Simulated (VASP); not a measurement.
# Te2Mo in VASP: further runs

Te2Mo is run at these levels: r2SCAN; tasks: single point.

Program: VASP 6.6.1. These are calculated values, not measurements. Logs are shortened: lines on timing, memory, paths and dates and some standing lists are left out, and cuts for length are marked.

## (1) The cell of the first run

The cell holds a slab with vacuum, 3 atoms: a = 3.668 Å, b = 3.588 Å, c = 31.534 Å, α = 90.00°, β = 90.00°, γ = 120.74°.

## (2) Single point, r2SCAN (uniaxial x strain +3.0%)

Input file POSCAR:

```
Te2Mo
1.0
    3.6682019942      0.0000000000      0.0000000000
   -1.8341009971      3.0842292361      0.0000000000
    0.0000000000      0.0000000000     31.5341825584
Mo Te
1 2
Direct
    0.3319005008      0.6638010016      0.2854045759
    0.6673830829      0.3347661658      0.3415393020
    0.6673830829      0.3347661658      0.2292698499
```

Input file INCAR.step1:

```
SYSTEM = Te2Mo
  PREC = Accurate
  ENCUT = 520
  ISMEAR = 0
  SIGMA = 0.01
  LREAL = .FALSE.
  LASPH = .TRUE.
  NELM = 100
  LDIPOL = .TRUE.
  IDIPOL = 3
  DIPOL = 0.5 0.5 0.285
  NBANDS = 20
  GGA = PE
  ALGO = Normal
  EDIFF = 1E-4
  LWAVE = .TRUE.
  LCHARG = .FALSE.
```

Input file INCAR.step2:

```
SYSTEM = Te2Mo
  PREC = Accurate
  ENCUT = 520
  EDIFF = 1E-6
  ISMEAR = 0
  SIGMA = 0.01
  LREAL = .FALSE.
  LASPH = .TRUE.
  NELM = 100
  ALGO = Normal
  ISIF = 2
  LWAVE = .FALSE.
  LCHARG = .FALSE.
  LDIPOL = .TRUE.
  IDIPOL = 3
  DIPOL = 0.5 0.5 0.285
  METAGGA = R2SCAN
  LMIXTAU = .TRUE.
  NBANDS = 20
  ISTART = 1
```

Input file KPOINTS:

```
regular mesh
0
G
  12 12 1
  0 0 0
```

Potentials or basis: VASP PAW PBE potentials, release 64 (Mo_sv, Te).

Launch:

```console
> cat potpaw_PBE.64/Mo_sv/POTCAR potpaw_PBE.64/Te/POTCAR > POTCAR
> cp INCAR.step1 INCAR
> mpirun -np 1 vasp_std > vasp.out
> cp INCAR.step2 INCAR
> mpirun -np 1 vasp_std > vasp.out
```

OUTCAR:

```text
SYSTEM = Te2Mo
   PREC = Accurate
   ENCUT = 520
   EDIFF = 1E-6
   ISMEAR = 0
   LREAL = .FALSE.
   LASPH = .TRUE.
   NELM = 100
   ISIF = 2
   METAGGA = R2SCAN
   ISTART = 1

 ion  position               nearest neighbor table
   1  0.332  0.664  0.285-   3 2.72   2 2.72   3 2.74   3 2.74   2 2.74   2 2.74
   2  0.667  0.335  0.342-   1 2.72   1 2.74   1 2.74   3 3.54
   3  0.667  0.335  0.229-   1 2.72   1 2.74   1 2.74   2 3.54

  Warning from LATTYP: Monoclinic adjustment (A1->A3, A2->A1, A3->A2)!
  LATTYP: Found a base centered orthorhombic cell.
 ALAT       =     3.6682019942
 B/A-ratio  =     1.6816027258
 C/A-ratio  =     8.5966319762

  Lattice vectors:

 A1 = (   1.8341009971,  -3.0842292361,   0.0000000000)
 A2 = (   1.8341009971,   3.0842292361,   0.0000000000)
 A3 = (   0.0000000000,   0.0000000000,  31.5341825584)

Analysis of symmetry for initial positions (statically):
=====================================================================
 Subroutine PRICEL returns:
 Original cell was already a primitive cell.

 Routine SETGRP: Setting up the symmetry group for a
 base centered orthorhombic supercell.

 Subroutine GETGRP returns: Found  4 space group operations
 (whereof  2 operations were pure point group operations)
 out of a pool of  8 trial point group operations.

The static configuration has the point symmetry C_1h.
 The point group associated with its full space group is C_2v.

Analysis of symmetry for dynamics (positions and initial velocities):
=====================================================================
 Subroutine PRICEL returns:
 Original cell was already a primitive cell.

 Routine SETGRP: Setting up the symmetry group for a
 base centered orthorhombic supercell.

 Subroutine GETGRP returns: Found  4 space group operations
 (whereof  2 operations were pure point group operations)
 out of a pool of  8 trial point group operations.

The dynamic configuration has the point symmetry C_1h.
 The point group associated with its full space group is C_2v.

 Subroutine INISYM returns: Found  4 space group operations
 (whereof  2 operations are pure point group operations),
 and found     1 'primitive' translations

----------------------------------------------------------------------------------------

                                     Primitive cell

  volume of cell :     356.7644

  direct lattice vectors                    reciprocal lattice vectors
     3.668201994  0.000000000  0.000000000     0.272613123  0.162115058  0.000000000
    -1.834100997  3.084229236  0.000000000     0.000000000  0.324230115  0.000000000
     0.000000000  0.000000000 31.534182558     0.000000000  0.000000000  0.031711620

  length of vectors
     3.668201994  3.588369609 31.534182558     0.317173780  0.324230115  0.031711620

  position of ions in fractional coordinates (direct lattice)
     0.331900501  0.663801002  0.285404576
     0.667383083  0.334766166  0.341539302
     0.667383083  0.334766166  0.229269850

  ion indices of the primitive-cell ions
   primitive index   ion index
                 1           1
                 2           2
                 3           3

----------------------------------------------------------------------------------------

 KPOINTS: regular mesh

Automatic generation of k-mesh.
 Grid dimensions read from file:
 generate k-points for:   12   12    1

 Generating k-lattice:

  Cartesian coordinates                     Fractional coordinates (reciprocal lattice)
     0.022717760  0.013509588  0.000000000     0.083333333  0.000000000  0.000000000
     0.000000000  0.027019176  0.000000000     0.000000000  0.083333333  0.000000000
     0.000000000  0.000000000  0.031711620     0.000000000  0.000000000  1.000000000

  Length of vectors
     0.026431148  0.027019176  0.031711620

  Shift w.r.t. Gamma in fractional coordinates (k-lattice)
     0.000000000  0.000000000  0.000000000

 Subroutine IBZKPT returns following result:
 ===========================================

 Found     43 irreducible k-points:

 Following reciprocal coordinates:
            Coordinates               Weight
  0.000000  0.000000  0.000000      1.000000
  0.083333  0.000000  0.000000      4.000000
  0.166667  0.000000  0.000000      4.000000
  0.250000  0.000000  0.000000      4.000000
  0.333333 -0.000000  0.000000      4.000000
  0.416667  0.000000  0.000000      4.000000
[... 16 lines left out ...]
  0.333333  0.166667  0.000000      4.000000
  0.416667  0.166667  0.000000      4.000000
 [... further k-points ...]
   k-points           NKPTS =     43   k-points in BZ     NKDIM =     43   number of bands    NBANDS=     20
   number of dos      NEDOS =    301   number of ions     NIONS =      3
   total plane-waves  NPLWV = 188160
   dimension x,y,z NGX =    28 NGY =   28 NGZ =  240
   dimension x,y,z NGXF=    56 NGYF=   56 NGZF=  480
   ions per type =               1   2
   NGX,Y,Z   is equivalent  to a cutoff of  12.69, 12.97, 12.65 a.u.
   NGXF,Y,Z  is equivalent  to a cutoff of  25.38, 25.94, 25.31 a.u.
 SYSTEM =  Te2Mo
   PREC   = accura    normal or accurate (medium, high low for compatibility)
   ISTART =      1    job   : 0-new  1-cont  2-samecut
   ICHARG =      0    charge: 1-file 2-atom 10-const
   ISPIN  =      1    spin polarized calculation?
   LNONCOLLINEAR =      F non collinear calculations
   LSORBIT =      F    spin-orbit coupling
   LASPH  =      T    aspherical Exc in radial PAW
   ENCUT  =  520.0 eV  38.22 Ry    6.18 a.u.   6.82  6.67 58.63*2*pi/ulx,y,z
   NELM   =    100;   NELMIN=  2; NELMDL=  0     # of ELM steps
   EDIFF  = 0.1E-05   stopping-criterion for ELM
   LREAL  =      F    real-space projection
   EDIFFG = 0.1E-04   stopping-criterion for IOM
   NSW    =      0    number of steps for IOM
   IBRION =     -1    ionic relax: 0-MD 1-quasi-New 2-CG
   NFREE  =      0    steps in history (QN), initial steepest desc. (CG)
   ISIF   =      2    stress and relaxation
   ISYM   =      2    0-nonsym 1-usesym 2-fastsym
   POTIM  = 0.5000    time-step for ionic-motion
   TEBEG  =    0.0;   TEEND  =   0.0 temperature during run
   PSTRESS=    0.0 pullay stress
   NELECT =      26.0000    total number of electrons
   NUPDOWN=      -1.0000    fix difference up-down
   EMIN   =  10.00;   EMAX   =-10.00  energy-range for DOS
   EFERMI =   0.00;   METHOD = LEGACY
   ISMEAR =     0;   SIGMA  =   0.01  broadening in eV -4-tet -1-fermi 0-gaus
   EFERMI_NEDOS =   21; number of points for ismear=-14 and -15
   IALGO  =     38    algorithm
   IMIX   =      4    mixing-type and parameters
     AMIX     =   0.40;   BMIX     =  1.00
     AMIX_MAG =   1.60;   BMIX_MAG =  1.00
  volume/ion in A,a.u.               =     118.92       802.52
  Fermi-wavevector in a.u.,A,eV,Ry     =   0.683815  1.292223  6.362129  0.467603
  Thomas-Fermi vector in A             =   1.763288
   LORBIT       =      0    0 simple, 1 ext, 2 COOP (PROOUT), +10 PAW based schemes
   METAGGA = R2SCAN    functional components
   LHFCALC =     F    Hartree Fock is set to
   AEXX    =    0.0000 exact exchange contribution
   IVDW    =     0    specifies the selected vdW correction
   LEPSILON=     F    determine dielectric tensor
   LRPA    =     F    only Hartree local field effects (RPA)
 non-spin polarized calculation
 Gauss-broadening in eV      SIGMA  =   0.01
  energy-cutoff  :      520.00
  volume of cell :      356.76
 maximum number of plane-waves:      9657
   NGX = 13   NGY = 13   NGZ =117

 dipolmoment           0.000000      0.000000      0.000003 electrons x Angstroem

 number of electron      25.9999997 magnetization

 dipolmoment           0.000000      0.000000     -0.000000 electrons x Angstroem

 Free energy of the ion-electron system (eV)
  ---------------------------------------------------
  ext. energy  EPLUGINS =         0.00000000
  ---------------------------------------------------
  free energy    TOTEN  =       -77.74648164 eV

  energy without entropy =      -77.74648164  energy(sigma->0) =      -77.74648164

 E-fermi :  -2.2461     XC(G=0):  -2.6152

 val. band max:       -2.4055327118   @ k =   0.3333   0.3333   0.0000
 cond. band min:      -1.4036807180   @ k =   0.3333   0.3333   0.0000
 fundamental gap:      1.0018519937
 Fermi energy:        -2.2461192100

 k-point     1 :       0.0000    0.0000    0.0000
  band No.  band energies     occupation
      1     -65.0566      2.00000
      2     -38.4463      2.00000
      3     -38.4170      2.00000
      4     -38.3827      2.00000
      5     -15.3488      2.00000
      6     -14.2498      2.00000
[... 12 lines left out ...]
     19       2.6971      0.00000
     20       2.8516      0.00000

 k-point     2 :       0.0833    0.0000    0.0000
  band No.  band energies     occupation
      1     -65.0561      2.00000
      2     -38.4447      2.00000
      3     -38.4224      2.00000
      4     -38.3858      2.00000
      5     -15.2578      2.00000
      6     -14.1900      2.00000
[... 12 lines left out ...]
     19       2.8049      0.00000
     20       2.9650      0.00000

 k-point     3 :       0.1667    0.0000    0.0000
  band No.  band energies     occupation
      1     -65.0548      2.00000
      2     -38.4403      2.00000
      3     -38.4388      2.00000
      4     -38.3930      2.00000
      5     -14.9945      2.00000
      6     -14.0178      2.00000
[... 12 lines left out ...]
     19       3.1219      0.00000
     20       3.2794      0.00000

 k-point     4 :       0.2500    0.0000    0.0000
  band No.  band energies     occupation
      1     -65.0530      2.00000
      2     -38.4630      2.00000
      3     -38.4343      2.00000
      4     -38.4008      2.00000
      5     -14.5916      2.00000
      6     -13.7569      2.00000
[... 429 lines left out ...]
 k-point    23 :       0.3333    0.1667    0.0000
  band No.  band energies     occupation
      1     -65.0490      2.00000
      2     -38.4995      2.00000
      3     -38.4313      2.00000
      4     -38.4218      2.00000
      5     -13.5260      2.00000
      6     -13.0713      2.00000
[... 12 lines left out ...]
     19       4.9584      0.00000
     20       4.9938      0.00000

 k-point    24 :       0.4167    0.1667    0.0000
  band No.  band energies     occupation
      1     -65.0487      2.00000
      2     -38.5051      2.00000
      3     -38.4313      2.00000
      4     -38.4207      2.00000
      5     -13.3904      2.00000
      6     -12.9961      2.00000
[... 12 lines left out ...]
     19       5.0322      0.00000
     20       5.0771      0.00000

 [... further k-points ...]

------------------------ aborting loop because EDIFF is reached ----------------------------------------

 vacuum level on the upper side and lower side of the slab       (xc-potential included)        -0.003        -0.003

  FORCE on cell =-STRESS in cart. coord.  units (eV):
  Direction    XX          YY          ZZ          XY          YZ          ZX
  --------------------------------------------------------------------------------------
  -------------------------------------------------------------------------------------
  Total       -1.5928380     -0.4296842      0.0888089      0.0000000      0.0000000      0.0000000
  in kB       -7.1532058     -1.9296497      0.3988279      0.0000000      0.0000000      0.0000000
  external PRESSURE =      -2.8946759 kB  Pullay stress =       0.0000000 kB

 VOLUME and BASIS-vectors are now :
 -----------------------------------------------------------------------------
  energy-cutoff  :      520.00
  volume of cell :      356.76
      direct lattice vectors                 reciprocal lattice vectors
     3.668201994  0.000000000  0.000000000     0.272613123  0.162115058  0.000000000
    -1.834100997  3.084229236  0.000000000     0.000000000  0.324230115  0.000000000
     0.000000000  0.000000000 31.534182558     0.000000000  0.000000000  0.031711620

 POSITION                                       TOTAL-FORCE (eV/Angst)
 -----------------------------------------------------------------------------------
      0.00000      2.04731      9.00000         0.000000     -0.000529      0.000000
      1.83410      1.03250     10.77016        -0.000000      0.000265      0.028334
      1.83410      1.03250      7.22984        -0.000000      0.000265     -0.028334
 -----------------------------------------------------------------------------------
    total drift:                                0.000000      0.000475     -0.000007

  FREE ENERGIE OF THE ION-ELECTRON SYSTEM (eV)
  ---------------------------------------------------
  free  energy   TOTEN  =       -77.7464816395 eV

  energy  without entropy=      -77.7464816395  energy(sigma->0) =      -77.74648164

 vacuum level on the upper side and lower side of the slab         2.727         2.727
```

Wall time 44 min (1 thread of Oxide Virtual Turin-like, shared host); peak memory 0.66 GiB.

What came out:

```
Free energy            : -77.7465 eV
Largest force          : 0.028 eV/Å
Band gap on the k mesh : 1.00 eV, direct
```

Forces on the atoms (eV/Å):
```
Mo   0.000 -0.001  0.000
Te   0.000  0.000  0.028
Te   0.000  0.000 -0.028
```

Caveat: the cell differs from its parent crystal (uniaxial x strain +3.0%); the PAW data sets were made with another functional, which shifts forces and pressure a little; spin-orbit coupling is left out, which moves the levels of the heavy elements.

## (3) Single point, r2SCAN (uniaxial x strain +4.0%)

Input file POSCAR:

```
Te2Mo
1.0
    3.7038156058      0.0000000000      0.0000000000
   -1.8519078029      3.0842292361      0.0000000000
    0.0000000000      0.0000000000     31.5341825584
Mo Te
1 2
Direct
    0.3314188324      0.6628376648      0.2854045759
    0.6676239171      0.3352478342      0.3413428806
    0.6676239171      0.3352478342      0.2294662713
```

Input file INCAR.step1:

```
PREC     = Accurate       # precision mode
ENCUT    = 520            # plane-wave cutoff, eV
ISMEAR   = 0              # smearing method
SIGMA    = 0.01           # smearing width, eV
LREAL    = False          # projectors in reciprocal space
LASPH    = True           # aspherical terms in the spheres
NELM     = 80             # most SCF steps
LDIPOL   = True         
IDIPOL   = 3            
DIPOL    = 0.5 0.5 0.285
NBANDS   = 20             # bands
GGA      = PE             # functional
ALGO     = Normal         # electronic algorithm
EDIFF    = 1E-4           # SCF threshold, eV
LWAVE    = True           # write WAVECAR
LCHARG   = False          # write CHGCAR
```

Input file INCAR.step2:

```
PREC     = Accurate       # precision mode
ENCUT    = 520            # plane-wave cutoff, eV
EDIFF    = 1E-6           # SCF threshold, eV
ISMEAR   = 0              # smearing method
SIGMA    = 0.01           # smearing width, eV
LREAL    = False          # projectors in reciprocal space
LASPH    = True           # aspherical terms in the spheres
NELM     = 80             # most SCF steps
ALGO     = Normal         # electronic algorithm
ISIF     = 2              # what is computed and relaxed
LWAVE    = False          # write WAVECAR
LCHARG   = False          # write CHGCAR
LDIPOL   = True         
IDIPOL   = 3            
DIPOL    = 0.5 0.5 0.285
METAGGA  = R2SCAN         # meta-GGA
LMIXTAU  = True         
NBANDS   = 20             # bands
ISTART   = 1
```

Input file KPOINTS:

```
regular mesh
0
Gamma
  12 12 1
```

Potentials or basis: VASP PAW PBE potentials, release 64 (Mo_sv, Te).

Launch:

```console
> cat potpaw_PBE.64/Mo_sv/POTCAR potpaw_PBE.64/Te/POTCAR > POTCAR
> cp INCAR.step1 INCAR
> mpirun -np 1 vasp_std > vasp.out
> cp INCAR.step2 INCAR
> mpirun -np 1 vasp_std > vasp.out
```

Wall time 45 min (1 thread of Oxide Virtual Turin-like, shared host); peak memory 0.66 GiB.

It converged, with:

| Property | Result |
| --- | --- |
| Free energy | -77.7285 eV |
| Largest force | 0.029 eV/Å |
| Band gap on the k mesh | 0.97 eV, direct |

Forces on the atoms (eV/Å):
```
Mo   0.000 -0.001  0.000
Te   0.000  0.000  0.029
Te   0.000  0.000 -0.029
```

Levels at points of the mesh, in eV from the valence-band top:
```
           k point  band 9  band 10  band 11  band 12  band 13  band 14  band 15  band 16  band 17  band 18
(0.00, 0.00, 0.00)   -1.77    -1.48    -1.19    -0.97    -0.19     2.89     3.11     3.15     3.48     4.89
(0.50, 0.00, 0.00)   -3.45    -2.36    -1.54    -0.70    -0.50     1.33     1.73     3.52     3.89     4.29
(0.00, 0.50, 0.00)   -3.40    -2.73    -1.40    -0.89    -0.56     1.34     1.79     3.49     3.67     4.39
```

Caveat: the cell differs from its parent crystal (uniaxial x strain +4.0%); the PAW data sets were made with another functional, which shifts forces and pressure a little; spin-orbit coupling is left out, which moves the levels of the heavy elements.
